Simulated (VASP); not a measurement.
A run of VASP 6.6.1:

File INCAR:

```
PREC = Accurate ; ENCUT = 520
EDIFF = 1E-6 ; ISMEAR = -1
SIGMA = 0.02 ; LREAL = Auto
LASPH = T ; NELM = 60
ALGO = Normal ; ISIF = 2
LWAVE = F ; LCHARG = T
GGA = PE ; LELF = T
LVHAR = T ; NBANDS = 76
```

Contents of KPOINTS:

```
regular mesh
0
Gamma
  3 3 3
```

Contents of POSCAR:

```
GaCuCCl4O
1.0
    6.8769000000      0.0000000000      0.0000000000
    0.5222281150      6.9960358808      0.0000000000
    3.0741926905      1.1449101349      8.1219214749
Ga Cu C Cl O
2 2 2 8 2
Direct
    0.2075740295      0.7574945347      0.7642809354
    0.7924259705      0.2425054653      0.2357190646
    0.0219656277      0.7355048478      0.2215043409
    0.9780343723      0.2644951522      0.7784956591
    0.2827421598      0.7758234162      0.2144819281
    0.7172578402      0.2241765838      0.7855180719
    0.9212883295      0.7569770959      0.9892050538
    0.0787116705      0.2430229041      0.0107949462
    0.7836665615      0.9554365111      0.3868548952
    0.2163334385      0.0445634889      0.6131451048
    0.8450267924      0.4539088295      0.3826253591
    0.1549732076      0.5460911705      0.6173746409
    0.4876095073      0.6916709254      0.8209666600
    0.5123904927      0.3083290746      0.1790333400
    0.4396890218      0.8122788060      0.2181216423
    0.5603109782      0.1877211940      0.7818783577
```

Potentials or basis: VASP PAW PBE potentials, release 64 (Ga_d, Cu, C, Cl, O).

Run with:

```bash
$ cat potpaw_PBE.64/Ga_d/POTCAR potpaw_PBE.64/Cu/POTCAR potpaw_PBE.64/C/POTCAR potpaw_PBE.64/Cl/POTCAR potpaw_PBE.64/O/POTCAR > POTCAR
$ mpirun -np 1 vasp_std > vasp.out
```

Hardware: 1 thread of Intel(R) Xeon(R) Processor (Emerald Rapids), with other jobs on the host.

Question: How long does it take, and how much memory?

Answer: Wall time 19 min on 1 thread of Intel(R) Xeon(R) Processor (Emerald Rapids), on a shared host, peak memory 0.63 GiB. Counts: scf iterations 18, k points 14.
